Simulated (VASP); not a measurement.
# GaMoS2N (an interface model) in VASP: single point with PBEsol+D3(BJ)

Aim: the single point of GaMoS2N (an interface model) with PBEsol+D3(BJ).

Program: VASP 6.6.1. These are calculated values, not measurements. Logs are shortened: lines on timing, memory, paths and dates and some standing lists are left out, and cuts for length are marked.

**1. The cell of the first run**

The cell holds layers of an interface, 5 atoms: a = 3.179 Å, b = 3.179 Å, c = 21.320 Å, α = 90.00°, β = 90.00°, γ = 120.00°.

**2. Single point, PBEsol+D3(BJ)**

INCAR reads:

```
PREC     = Accurate       # precision mode
ENCUT    = 520            # plane-wave cutoff, eV
EDIFF    = 1E-6           # SCF threshold, eV
ISMEAR   = 0              # smearing method
SIGMA    = 0.04           # smearing width, eV
LREAL    = F              # projectors in reciprocal space
LASPH    = T              # aspherical terms in the spheres
NELM     = 120            # most SCF steps
ALGO     = Normal         # electronic algorithm
ISIF     = 2              # what is computed and relaxed
LWAVE    = F              # write WAVECAR
LCHARG   = F              # write CHGCAR
LDIPOL   = T            
IDIPOL   = 3            
DIPOL    = 0.5 0.5 0.514
GGA      = PS             # functional
IVDW     = 12             # dispersion correction
NBANDS   = 30             # bands
GGA_COMPAT= F            
NELMDL   = -8
```

KPOINTS reads:

```
regular mesh
0
Gamma
  12 12 1
```

POSCAR reads:

```
GaMoS2N
1.0
    3.1786996206      0.0000000000      0.0000000000
   -1.5893498103      2.7528346225      0.0000000000
    0.0000000000      0.0000000000     21.3200000000
S Mo Ga N
2 1 1 1
Direct
    0.6666666667      0.3333333333      0.3587497221
    0.6666666667      0.3333333333      0.5034162773
    0.3333333333      0.6666666667      0.4311272134
    0.3333333333      0.6666666667      0.6381619238
    0.0000000000      0.0000000000      0.6398394225
```

Potentials or basis: VASP PAW PBE potentials, release 64 (S, Mo_sv, Ga_d, N).

Run with:

```bash
cat potpaw_PBE.64/S/POTCAR potpaw_PBE.64/Mo_sv/POTCAR potpaw_PBE.64/Ga_d/POTCAR potpaw_PBE.64/N/POTCAR > POTCAR
mpirun -np 1 vasp_std > vasp.out
```

OUTCAR:

```text
PREC = Accurate
   ENCUT = 520
   EDIFF = 1E-6
   ISMEAR = 0
   LREAL = F
   LASPH = T
   NELM = 120
   ISIF = 2
   GGA = PS
   IVDW = 12
   NELMDL = -8
 IVDW          = 12

 ion  position               nearest neighbor table
   1  0.667  0.333  0.359-   3 2.40   3 2.40   3 2.40
   2  0.667  0.333  0.503-   3 2.40   3 2.40   3 2.40
   3  0.333  0.667  0.431-   2 2.40   2 2.40   2 2.40   1 2.40   1 2.40   1 2.40
   4  0.333  0.667  0.638-   5 1.84   5 1.84   5 1.84
   5  0.000  0.000  0.640-   4 1.84   4 1.84   4 1.84

  LATTYP: Found a hexagonal cell.
 ALAT       =     3.1786996206
 C/A-ratio  =     6.7071452307

  Lattice vectors:

 A1 = (   3.1786996206,   0.0000000000,   0.0000000000)
 A2 = (  -1.5893498103,   2.7528346225,   0.0000000000)
 A3 = (   0.0000000000,   0.0000000000,  21.3200000000)

Analysis of symmetry for initial positions (statically):
=====================================================================
 Subroutine PRICEL returns:
 Original cell was already a primitive cell.

 Routine SETGRP: Setting up the symmetry group for a
 hexagonal supercell.

 Subroutine GETGRP returns: Found  6 space group operations
 (whereof  6 operations were pure point group operations)
 out of a pool of 24 trial point group operations.

The static configuration has the point symmetry C_3v.

Analysis of symmetry for dynamics (positions and initial velocities):
=====================================================================
 Subroutine PRICEL returns:
 Original cell was already a primitive cell.

 Routine SETGRP: Setting up the symmetry group for a
 hexagonal supercell.

 Subroutine GETGRP returns: Found  6 space group operations
 (whereof  6 operations were pure point group operations)
 out of a pool of 24 trial point group operations.

The dynamic configuration has the point symmetry C_3v.

 Subroutine INISYM returns: Found  6 space group operations
 (whereof  6 operations are pure point group operations),
 and found     1 'primitive' translations

----------------------------------------------------------------------------------------

                                     Primitive cell

  volume of cell :     186.5593

  direct lattice vectors                    reciprocal lattice vectors
     3.178699621  0.000000000  0.000000000     0.314594054  0.181630962  0.000000000
    -1.589349810  2.752834622  0.000000000     0.000000000  0.363261923  0.000000000
     0.000000000  0.000000000 21.320000000     0.000000000  0.000000000  0.046904315

  length of vectors
     3.178699621  3.178699621 21.320000000     0.363261923  0.363261923  0.046904315

  position of ions in fractional coordinates (direct lattice)
     0.666666667  0.333333333  0.358749722
     0.666666667  0.333333333  0.503416277
     0.333333333  0.666666667  0.431127213
     0.333333333  0.666666667  0.638161924
     0.000000000  0.000000000  0.639839423

  ion indices of the primitive-cell ions
   primitive index   ion index
                 1           1
                 2           2
                 3           3
                 4           4
                 5           5

----------------------------------------------------------------------------------------

 KPOINTS: regular mesh

Automatic generation of k-mesh.
 Grid dimensions read from file:
 generate k-points for:   12   12    1

 Generating k-lattice:

  Cartesian coordinates                     Fractional coordinates (reciprocal lattice)
     0.026216171  0.015135913  0.000000000     0.083333333 -0.000000000  0.000000000
     0.000000000  0.030271827  0.000000000     0.000000000  0.083333333  0.000000000
     0.000000000  0.000000000  0.046904315     0.000000000  0.000000000  1.000000000

  Length of vectors
     0.030271827  0.030271827  0.046904315

  Shift w.r.t. Gamma in fractional coordinates (k-lattice)
     0.000000000  0.000000000  0.000000000

 Subroutine IBZKPT returns following result:
 ===========================================

 Found     19 irreducible k-points:

 Following reciprocal coordinates:
            Coordinates               Weight
  0.000000  0.000000  0.000000      1.000000
  0.083333 -0.000000  0.000000      6.000000
  0.166667 -0.000000  0.000000      6.000000
  0.250000  0.000000  0.000000      6.000000
  0.333333 -0.000000  0.000000      6.000000
  0.416667 -0.000000  0.000000      6.000000
[... 11 lines left out ...]
  0.333333  0.250000  0.000000     12.000000
  0.333333  0.333333  0.000000      2.000000
   k-points           NKPTS =     19   k-points in BZ     NKDIM =     19   number of bands    NBANDS=     30
   number of dos      NEDOS =    301   number of ions     NIONS =      5
   total plane-waves  NPLWV =  92160
   dimension x,y,z NGX =    24 NGY =   24 NGZ =  160
   dimension x,y,z NGXF=    48 NGYF=   48 NGZF=  320
   ions per type =               2   1   1   1
   NGX,Y,Z   is equivalent  to a cutoff of  12.55, 12.55, 12.48 a.u.
   NGXF,Y,Z  is equivalent  to a cutoff of  25.10, 25.10, 24.95 a.u.
 SYSTEM =  unknown system
   PREC   = accura    normal or accurate (medium, high low for compatibility)
   ISTART =      0    job   : 0-new  1-cont  2-samecut
   ICHARG =      2    charge: 1-file 2-atom 10-const
   ISPIN  =      1    spin polarized calculation?
   LNONCOLLINEAR =      F non collinear calculations
   LSORBIT =      F    spin-orbit coupling
   LASPH  =      T    aspherical Exc in radial PAW
   ENCUT  =  520.0 eV  38.22 Ry    6.18 a.u.   5.91  5.91 39.64*2*pi/ulx,y,z
   NELM   =    120;   NELMIN=  2; NELMDL= -8     # of ELM steps
   EDIFF  = 0.1E-05   stopping-criterion for ELM
   LREAL  =      F    real-space projection
   EDIFFG = 0.1E-04   stopping-criterion for IOM
   NSW    =      0    number of steps for IOM
   IBRION =     -1    ionic relax: 0-MD 1-quasi-New 2-CG
   NFREE  =      0    steps in history (QN), initial steepest desc. (CG)
   ISIF   =      2    stress and relaxation
   ISYM   =      2    0-nonsym 1-usesym 2-fastsym
   POTIM  = 0.5000    time-step for ionic-motion
   TEBEG  =    0.0;   TEEND  =   0.0 temperature during run
   PSTRESS=    0.0 pullay stress
   NELECT =      44.0000    total number of electrons
   NUPDOWN=      -1.0000    fix difference up-down
   EMIN   =  10.00;   EMAX   =-10.00  energy-range for DOS
   EFERMI =   0.00;   METHOD = LEGACY
   ISMEAR =     0;   SIGMA  =   0.04  broadening in eV -4-tet -1-fermi 0-gaus
   EFERMI_NEDOS =   21; number of points for ismear=-14 and -15
   IALGO  =     38    algorithm
   IMIX   =      4    mixing-type and parameters
     AMIX     =   0.40;   BMIX     =  1.00
     AMIX_MAG =   1.60;   BMIX_MAG =  1.00
  volume/ion in A,a.u.               =      37.31       251.79
  Fermi-wavevector in a.u.,A,eV,Ry     =   1.011471  1.911403 13.919762  1.023074
  Thomas-Fermi vector in A             =   2.144523
   LORBIT       =      0    0 simple, 1 ext, 2 COOP (PROOUT), +10 PAW based schemes
   GGA     = PS    functional components
   LHFCALC =     F    Hartree Fock is set to
   AEXX    =    0.0000 exact exchange contribution
   IVDW    =    12    specifies the selected vdW correction
   LEPSILON=     F    determine dielectric tensor
   LRPA    =     F    only Hartree local field effects (RPA)
 non-spin polarized calculation
 Gauss-broadening in eV      SIGMA  =   0.04
  energy-cutoff  :      520.00
  volume of cell :      186.56
 maximum number of plane-waves:      5063
 NGX is ok and might be reduce to    24
   NGX = 11   NGY = 11   NGZ = 79

 dipolmoment           0.000000      0.000000      0.009022 electrons x Angstroem

 number of electron      44.0000001 magnetization

 dipolmoment           0.000000      0.000000     -0.010780 electrons x Angstroem

 Free energy of the ion-electron system (eV)
  ---------------------------------------------------
  ext. energy  EPLUGINS =         0.00000000
  ---------------------------------------------------
  free energy    TOTEN  =       -35.70584622 eV

  energy without entropy =      -35.70584622  energy(sigma->0) =      -35.70584622

 E-fermi :  -0.4102     XC(G=0):  -5.1587

 val. band max:       -0.7114676878   @ k =   0.3333   0.3333   0.0000
 cond. band min:       0.6579527828   @ k =   0.3333   0.3333   0.0000
 fundamental gap:      1.3694204706
 Fermi energy:        -0.4101574494

 k-point     1 :       0.0000    0.0000    0.0000
  band No.  band energies     occupation
      1     -61.6996      2.00000
      2     -35.8892      2.00000
      3     -35.6724      2.00000
      4     -35.6724      2.00000
      5     -16.1236      2.00000
      6     -15.1452      2.00000
[... 22 lines left out ...]
     29       4.6506      0.00000
     30       5.2034      0.00000

 k-point     2 :       0.0833   -0.0000    0.0000
  band No.  band energies     occupation
      1     -61.6970      2.00000
      2     -35.8839      2.00000
      3     -35.6990      2.00000
      4     -35.6784      2.00000
      5     -16.0642      2.00000
      6     -15.0420      2.00000
[... 22 lines left out ...]
     29       4.8245      0.00000
     30       5.6429      0.00000

 k-point     3 :       0.1667   -0.0000    0.0000
  band No.  band energies     occupation
      1     -61.6899      2.00000
      2     -35.8696      2.00000
      3     -35.7712      2.00000
      4     -35.6949      2.00000
      5     -15.9059      2.00000
      6     -14.7486      2.00000
[... 22 lines left out ...]
     29       5.2223      0.00000
     30       6.0604      0.00000

 k-point     4 :       0.2500    0.0000    0.0000
  band No.  band energies     occupation
      1     -61.6802      2.00000
      2     -35.8684      2.00000
      3     -35.8500      2.00000
      4     -35.7172      2.00000
      5     -15.7046      2.00000
      6     -14.3147      2.00000
[... 451 lines left out ...]
     29       6.8549      0.00000
     30       7.4873      0.00000

 k-point    18 :       0.3333    0.2500    0.0000
  band No.  band energies     occupation
      1     -61.6571      2.00000
      2     -35.9928      2.00000
      3     -35.8735      2.00000
      4     -35.8035      2.00000
      5     -15.3188      2.00000
      6     -13.9695      2.00000
[... 22 lines left out ...]
     29       6.6331      0.00000
     30       7.5802      0.00000

 k-point    19 :       0.3333    0.3333    0.0000
  band No.  band energies     occupation
      1     -61.6557      2.00000
      2     -35.9647      2.00000
      3     -35.9177      2.00000
      4     -35.8008      2.00000
      5     -15.2976      2.00000
      6     -13.9709      2.00000
[... 22 lines left out ...]
     29       6.5460      0.00000
     30       7.4865      0.00000

------------------------ aborting loop because EDIFF is reached ----------------------------------------

 vacuum level on the upper side and lower side of the slab       (xc-potential included)        -0.119         0.094

 Edisp (eV)   -1.15332

 E8    (eV) :    -0.7482

  FORCE on cell =-STRESS in cart. coord.  units (eV):
  Direction    XX          YY          ZZ          XY          YZ          ZX
  --------------------------------------------------------------------------------------
  -------------------------------------------------------------------------------------
  Total      -1.88826    -1.88826    -0.03391    -0.00000    -0.00000     0.00000
  in kB     -16.21645   -16.21645    -0.29123    -0.00000    -0.00000     0.00000
  external pressure =      -10.91 kB  Pullay stress =        0.00 kB

 VOLUME and BASIS-vectors are now :
 -----------------------------------------------------------------------------
  energy-cutoff  :      520.00
  volume of cell :      186.56
      direct lattice vectors                 reciprocal lattice vectors
     3.178699621  0.000000000  0.000000000     0.314594054  0.181630962  0.000000000
    -1.589349810  2.752834622  0.000000000     0.000000000  0.363261923  0.000000000
     0.000000000  0.000000000 21.320000000     0.000000000  0.000000000  0.046904315

 POSITION                                       TOTAL-FORCE (eV/Angst)
 -----------------------------------------------------------------------------------
      1.58935      0.91761      7.64854        -0.000000     -0.000000      0.001208
      1.58935      0.91761     10.73284        -0.000000     -0.000000      0.000792
     -0.00000      1.83522      9.19163         0.000000     -0.000000     -0.005913
     -0.00000      1.83522     13.60561        -0.000000     -0.000000      0.008876
      0.00000      0.00000     13.64138         0.000000      0.000000     -0.004963
 -----------------------------------------------------------------------------------
    total drift:                               -0.000004      0.000004      0.000623

  FREE ENERGIE OF THE ION-ELECTRON SYSTEM (eV)
  ---------------------------------------------------
  free  energy   TOTEN  =       -36.8591711424 eV

  energy  without entropy=      -36.8591711424  energy(sigma->0) =      -36.85917114

 vacuum level on the upper side and lower side of the slab         4.787         5.008
```

It took 3.9 min on 1 thread of Intel Xeon 8481C, shared host; peak memory 0.37 GiB.

Results:

* Free energy: -36.8592 eV
* Largest force: 0.009 eV/Å
* Band gap on the k mesh: 1.37 eV
* Dispersion energy per atom: -0.231 eV

Forces on the atoms (eV/Å):
```
S    0.000  0.000  0.001
S    0.000  0.000  0.001
Mo   0.000  0.000 -0.006
Ga   0.000  0.000  0.009
N    0.000  0.000 -0.005
```

Caveat: the PAW data sets were made with another functional, which shifts forces and pressure a little.
